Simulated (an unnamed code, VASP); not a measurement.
One calculation of AgI, two programs

```xyz
2
Lattice="-2.2453 2.2453 3.1716 2.2453 -2.2453 3.1716 2.2453 2.2453 -3.1716" Properties=species:S:1:pos:R:3 pbc="T T T"
Ag    2.2453    0.0000    1.5858
I     0.0000    0.0000    0.0000
```

Alike in both runs: functional LDA; k mesh 8 × 8 × 8; occupations gaussian, width 0.02 eV; no spin polarisation.

The unnamed code relaxed the structure, and its values are those at the end. VASP's run is a single point on that final structure, the one shown.

|  | VASP | unnamed code |
| --- | --- | --- |
| version | VASP 6.6.1 | unnamed code |
| potentials or method | VASP PAW LDA potentials, release 64 (Ag, I), cutoff 500 eV | scalar-relativistic, plane waves, PAW |
| valence electrons in the cell | 18 | 36 |

VASP gave:

- gap on the k mesh at the Fermi level (eV): 1.09
- least direct gap on the mesh (eV): 1.09
- pressure (GPa): 0.0

Task: What did the unnamed code give for the same quantities?

Result: gap on the k mesh at the Fermi level (eV): 1.06; least direct gap on the mesh (eV): 1.06; pressure (GPa): 0.0.

LDA's correlation is that of Perdew and Zunger in VASP and of Perdew and Wang (1992) in the unnamed code. VASP's potentials hold 18 valence electrons a cell and the unnamed code's 36, so a difference there can come from the potentials and not from the codes.

Spin-orbit coupling is off throughout.
